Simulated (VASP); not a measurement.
**TiAl: single point with PBEsol**

The system is TiAl.

```
Ti Al
1.0
     2.60535    0.00000    0.00000
     0.00000    2.60535    0.00000
     0.00000    0.00000    3.73197
Ti Al
1 1
Direct
  0.50000 0.50000 0.50000
  0.00000 0.00000 0.00000
```

```yaml
Program: VASP 6.6.1
Task: single point
Functional: PBEsol
Potentials_or_basis: VASP PAW PBE potentials, release 64 (Ti_sv, Al)
Cutoff: 520 eV
k_mesh: 16 × 16 × 12
Occupations: gaussian, width 0.1 eV
Spin: no spin polarisation
Dipole_correction: no
Further_INCAR_settings: ALGO = Fast; EDIFF = 1e-07; NBANDS = 14
```

The pressure is 40.0 GPa and the band gap on the k mesh is zero (an odd number of electrons rules out a gap without spin polarisation).

Levels at points of the mesh, in eV from the Fermi level:
```
           k point  band 4  band 5  band 6  band 7  band 8  band 9  band 10  band 11
(0.00, 0.00, 0.00)  -31.69  -10.16   -2.43   -1.26    0.19    2.83     2.83     4.39
(0.50, 0.00, 0.00)  -31.59   -5.30   -4.56   -2.22   -0.38    2.17     3.37     6.14
(0.50, 0.50, 0.00)  -32.14   -4.05   -0.83   -0.50   -0.50   -0.23    -0.23     5.74
(0.00, 0.00, 0.50)  -31.69   -8.21   -5.74   -1.00    0.81    2.35     2.35     4.42
(0.50, 0.00, 0.50)  -31.59   -5.65   -3.26   -1.30   -0.76    1.80     2.21     3.00
(0.50, 0.50, 0.50)  -32.18   -3.44   -2.92   -2.92    2.81    2.89     3.31     5.37
```

Run time: 92 s on 1 thread of AMD EPYC 9R45 96-Core Processor (Zen 5) (shared host), peak memory 0.2 GiB.

Caveat: the cell stands under pressure; the PAW data sets were made with another functional, which shifts forces and pressure a little.
